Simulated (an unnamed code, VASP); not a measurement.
## One calculation of In4P5, two programs

```
CELL_PARAMETERS angstrom
4.15650 0.00000 0.00000
0.00000 4.15650 0.00000
0.00000 0.00000 26.75636
ATOMIC_POSITIONS crystal
P 0.00000 0.50000 0.28031
P 0.50000 0.00000 0.39015
P 0.00000 0.50000 0.50000
P 0.50000 0.00000 0.60985
P 0.00000 0.50000 0.71969
In 0.50000 0.50000 0.33523
In 0.00000 0.00000 0.44508
In 0.50000 0.50000 0.55492
In 0.00000 0.00000 0.66477
```

Alike in both runs: task single point; functional r2SCAN; k mesh 8 × 8 × 1; occupations gaussian, width 0.05 eV; no spin polarisation.

|  | VASP | unnamed code |
| --- | --- | --- |
| version | VASP 6.6.1 | unnamed code |
| potentials or method | VASP PAW PBE potentials, release 64 (P, In_d) | scalar-relativistic, plane waves, PAW |
| plane-wave cutoff (eV) | 520 | 500 |
| valence electrons in the cell | 77 | 77 |

The unnamed code gave:

```
gap on the k mesh at the Fermi level (eV) : none
rms of the force components (eV/Å)        : 0.144
```

Q: Estimate VASP's values.

A: gap on the k mesh at the Fermi level (eV): none; rms of the force components (eV/Å): 0.147.

VASP's potentials were made for PBE, not for r2SCAN. A gap of «none» marks a metal or a gap that the smearing closes. The unnamed code's warnings: xc potential rough in thin density.

Run times:

|  | VASP | unnamed code |
| --- | --- | --- |
| wall time | not given | 101 s |
| run on | 1 core | 1 thread |
| processor | Intel Xeon 8259CL | Intel Xeon Platinum 8488C (Sapphire Rapids) |
| launch command | `mpirun -np 1 vasp_std > vasp.out` | `dft run input.yaml --threads 1 --pin off --max-ram 2560MiB --backend cpu --events-out ev --progress --plain --runs-dir out` |

Each run was timed once on a host shared with other jobs, which can slow it. A time includes anything else that the run computed. The unnamed code was a development build.
